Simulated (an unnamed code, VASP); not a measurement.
## LiTa3 in VASP and in the unnamed code

```
CELL_PARAMETERS angstrom
5.79164 0.00000 0.00000
-2.89582 5.01571 0.00000
0.00000 0.00000 4.75760
ATOMIC_POSITIONS crystal
Li 0.33333 0.66667 0.25000
Li 0.66667 0.33333 0.75000
Ta 0.83321 0.66642 0.25000
Ta 0.16679 0.83321 0.75000
Ta 0.33358 0.16679 0.25000
Ta 0.16679 0.33358 0.75000
Ta 0.83321 0.16679 0.25000
Ta 0.66642 0.83321 0.75000
```

Alike in both runs: functional PBE; k mesh 6 × 6 × 4; occupations gaussian, width 0.1 eV; no spin polarisation.

The unnamed code relaxed the structure, and its values are those at the end. VASP's run is a single point on that final structure, the one shown.

|  | VASP | unnamed code |
| --- | --- | --- |
| version | VASP 6.6.1 | unnamed code |
| potentials or method | VASP PAW PBE potentials, release 64 (Li_sv, Ta_pv) | scalar-relativistic, plane waves, PAW |
| plane-wave cutoff (eV) | 520 | 420 |
| valence electrons in the cell | 72 | 84 |

The unnamed code gave:

```
gap on the k mesh at the Fermi level (eV) : none
rms of the force components (eV/Å)        : 0.002
```

Problem. Estimate VASP's values.

Solution. gap on the k mesh at the Fermi level (eV): none; rms of the force components (eV/Å): 0.003.

A gap of «none» marks a metal or a gap that the smearing closes. VASP's potentials hold 72 valence electrons a cell and the unnamed code's 84, so a difference there can come from the potentials and not from the codes.

Neither program's run includes spin-orbit coupling. Noted on VASP's run: the cutoff is under 1.25 times that of the potentials, so the pressure is a little rough.

Run times:

- unnamed code: 58 s of wall time on 1 thread of an AMD EPYC 7R43 (Zen 3), started by `dft run input.yaml --threads 1 --pin off --max-ram 2560MiB --backend cpu --events-out ev --progress --plain --runs-dir out`.

Each run was timed once on a shared host, so it is rough. The unnamed code's time covers its whole relaxation, of 6 steps. The unnamed code was a development build.
